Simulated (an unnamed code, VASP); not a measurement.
## Two plane-wave programs on Cr

INCAR

```
ALGO = Normal
EDIFF = 1E-7
ENCUT = 520
ISIF = 2
ISMEAR = -1
LASPH = T
LCHARG = T
LELF = T
LREAL = F
LVHAR = T
LWAVE = F
NBANDS = 12
NELM = 80
PREC = Accurate
SIGMA = 0.1
```

File KPOINTS:

```
k-points
0
Gamma
  15 15 15
```

POSCAR

```
Cr
1.0
    2.3415230699      0.0000000000      0.0000000000
    0.0000000000      2.3415230699      0.0000000000
    0.0000000000      0.0000000000      2.3415230699
Cr
1
Direct
    0.0000000000      0.0000000000      0.0000000000
```

Input for the unnamed code:

```yaml
crystal:
  lattice:
    - [2.3415230699, 0.0, 0.0]
    - [0.0, 2.3415230699, 0.0]
    - [0.0, 0.0, 2.3415230699]
  atoms:
    - { symbol: Cr, position: [0.0, 0.0, 0.0] }
hamiltonian:
  xc: lda
  pseudopotentials:
    kind: paw
    paw:
      Cr: "pseudopotentials/Cr.paw"
basis:
  ecutwfc: 420
  fft_grid_basis: typed
kpoints:
  mp_grid: { grid: [15, 15, 15], shift: [0, 0, 0] }
magnetization:
  spin_polarized: false
scf:
  occupations: { method: fermi_dirac, width: 0.1 }
  lower_state_search: "off"
output:
  stress: true
```

Alike in both runs: task single point; functional LDA; k mesh 15 × 15 × 15; occupations fermi-dirac, width 0.1 eV; no spin polarisation.

```csv
,VASP,unnamed code
version,VASP 6.6.1,unnamed code
potentials or method,"VASP PAW LDA potentials, release 64 (Cr_pv), cutoff 520 eV","plane waves (420 eV) with PAW, scalar-relativistic"
valence electrons in the cell,12,14
```

VASP gave:

| Property | Result |
| --- | --- |
| pressure (GPa) | -14.1 |

Question: Estimate the unnamed code's values.

Answer: Pressure (GPa): -14.2.

LDA's correlation is that of Perdew and Zunger in VASP and of Perdew and Wang (1992) in the unnamed code. VASP's potentials hold 12 valence electrons a cell and the unnamed code's 14, so a difference there can come from the potentials and not from the codes.

How long it took:

|  | unnamed code | VASP |
| --- | --- | --- |
| wall time | 0.77 s | not given |
| run on | 2 threads | 1 core |
| processor | Intel Xeon Platinum 8375C (Ice Lake) | Intel Xeon 8259CL |
| launch command | `dft run input.yaml --threads 2 --pin off --max-ram 5120MiB --backend cpu --events-out ev --progress --plain --runs-dir out` | `mpirun -np 1 vasp_std > vasp.out` |

Each run was timed once on a host shared with other jobs, which can slow it. A run may also have computed things that aren't shown. The unnamed code was a development build. These times show the scale of the cost.
